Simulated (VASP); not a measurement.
Input of a VASP 6.6.1 run:

File INCAR:

```
SYSTEM = HfB
ALGO = Normal ; EDIFF = 1E-7
ENCUT = 520 ; GGA = PE
ISIF = 2 ; ISMEAR = 0
LASPH = .TRUE. ; LCHARG = .FALSE.
LREAL = .FALSE. ; LWAVE = .FALSE.
NBANDS = 21 ; NELM = 60
PREC = Accurate ; SIGMA = 0.1
```

Contents of KPOINTS:

```
k-points
0
G
  12 12 10
  0 0 0
```

POSCAR

```
HfB
1.0
    2.4168983057      2.4168983057      0.0000000000
   -2.4168983057      2.4168983057      0.0000000000
    0.0512701554      0.0512701554      4.8337966114
Hf B
2 2
Direct
    0.5000000000      0.5000000000      0.0000000000
    0.0000000000      0.0000000000      0.5000000000
    0.0000000000      0.0000000000      0.0000000000
    0.5000000000      0.5000000000      0.5000000000
```

Potentials or basis: VASP PAW PBE potentials, release 64 (Hf_pv, B).

The run is started by

```sh
$ cat potpaw_PBE.64/Hf_pv/POTCAR potpaw_PBE.64/B/POTCAR > POTCAR
$ mpirun -np 1 vasp_std > vasp.out
```

Problem. What does it give for the pressure?

Solution. 0.1 GPa.

Problem. Predict the band gap on the k mesh.

Solution. Zero (band 13 reaches 6.24 eV, above the bottom of band 14 at 3.05 eV).

Stress tensor (GPa, compression positive):
```
 0.05 -0.02 -0.59
-0.02  0.05 -0.59
-0.59 -0.59  0.27
```

Caveat: the cell differs from its parent crystal (shear of c along a, cell held: +1.5 %); spin-orbit coupling is left out, which moves the levels of the heavy elements.

The PBE single point behind this (4 atoms in its input) needed 5.1 min on one MPI rank of Intel Xeon 6975P-C. The host was shared, so the time is rough.
